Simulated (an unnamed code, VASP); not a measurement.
# BeCdS4: VASP beside the unnamed code

```
CELL_PARAMETERS angstrom
5.65560 0.00042 0.01583
-0.00002 6.37560 0.00297
-0.12424 0.00325 6.35681
ATOMIC_POSITIONS crystal
Be 0.45864 0.55935 0.31395
Be 0.54137 0.05872 0.68601
Cd 0.99589 0.99017 0.25449
Cd 0.00381 0.49040 0.74542
S 0.42230 0.59706 0.64008
S 0.58672 0.35855 0.82094
S 0.13391 0.42094 0.16698
S 0.86578 0.57338 0.33909
S 0.86613 0.92067 0.83295
S 0.13429 0.07317 0.66081
S 0.57779 0.09751 0.36004
S 0.41338 0.85944 0.17923
```

Change from the starting cell: cell x1, atoms moved at random (sigma 0.1 Å) and cell strained at random (1.5 %), then relaxed without symmetry.

Alike in both runs: functional PBE; k mesh 4 × 2 × 2; occupations gaussian, width 0.1 eV; no spin polarisation.

The unnamed code relaxed the structure, and its values are those at the end. VASP's run is a single point on that final structure, the one shown.

|  | VASP | unnamed code |
| --- | --- | --- |
| version | VASP 6.6.1 | unnamed code |
| potentials or method | VASP PAW PBE potentials, release 64 (Be, Cd_sv_GW, S) | scalar-relativistic, plane waves, PAW |
| plane-wave cutoff (eV) | 630 | 420 |
| valence electrons in the cell | 92 | 92 |

```csv
,VASP,unnamed code,unnamed code less VASP
gap on the k mesh at the Fermi level (eV),1.75,1.73,-0.025
least direct gap on the mesh (eV),1.79,1.77,-0.026
pressure (GPa),-0.2,0.0,+0.23
rms of the force components (eV/Å),0.048,0.005,-0.0424
```

The functional is the same, so the differences come from potentials, cutoffs and numerics.

The k mesh is coarse, so the values compare programs but aren't converged.

Time and hardware:

- unnamed code: 117 s of wall time on 1 thread of an Arm Neoverse V2, started by `dft run input.yaml --threads 1 --pin off --max-ram 2560MiB --backend cpu --events-out ev --progress --plain --runs-dir out`.

Each time is that of a single run on a shared host, so it is rough. The unnamed code's time covers its whole relaxation, of 9 steps. The unnamed code was a development build. These times show the scale of the cost.
